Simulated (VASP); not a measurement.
Input of a VASP 6.6.1 run:

File INCAR:

```
PREC = Accurate
ENCUT = 520
EDIFF = 1E-6
ISMEAR = 0
SIGMA = 0.1
LREAL = False
LASPH = True
NELM = 150
ALGO = Normal
ISIF = 2
LWAVE = False
LCHARG = False
ISPIN = 2
MAGMOM = 5 5 5 0
LORBIT = 11
LMAXMIX = 4
GGA = PS
NBANDS = 35
```

KPOINTS

```
Automatic mesh
0
Gamma
  12 12 12
```

Contents of POSCAR:

```
Mn3Re
1.0
    0.0000000000      2.9109220000      2.9109220000
    2.9109220000      0.0000000000      2.9109220000
    2.9109220000      2.9109220000      0.0000000000
Mn Re
3 1
Direct
    0.2500000000      0.2500000000      0.2500000000
    0.7500000000      0.7500000000      0.7500000000
    0.5000000000      0.5000000000      0.5000000000
    0.0000000000      0.0000000000      0.0000000000
```

Potentials or basis: VASP PAW PBE potentials, release 64 (Mn_pv, Re).

Run with:

```sh
$ cat potpaw_PBE.64/Mn_pv/POTCAR potpaw_PBE.64/Re/POTCAR > POTCAR
$ mpirun -np 1 vasp_std > vasp.out
```

Task: What does it give for the pressure?

Result: -11.3 GPa.

Task: Estimate the net moment.

Result: 3.78 μB per cell.

Task: Estimate the site moments.

Result: Mn +0.59, +2.61 (each value once); Re -0.09 μB.

Caveat: the cell stands under tension; the PAW data sets were made with another functional, which shifts forces and pressure a little.

Time and hardware: the PBEsol single point behind this (4 atoms in its input) took 8.4 min of wall time on one MPI rank of AMD EPYC 7R43 (Zen 3). The host was shared with other jobs.
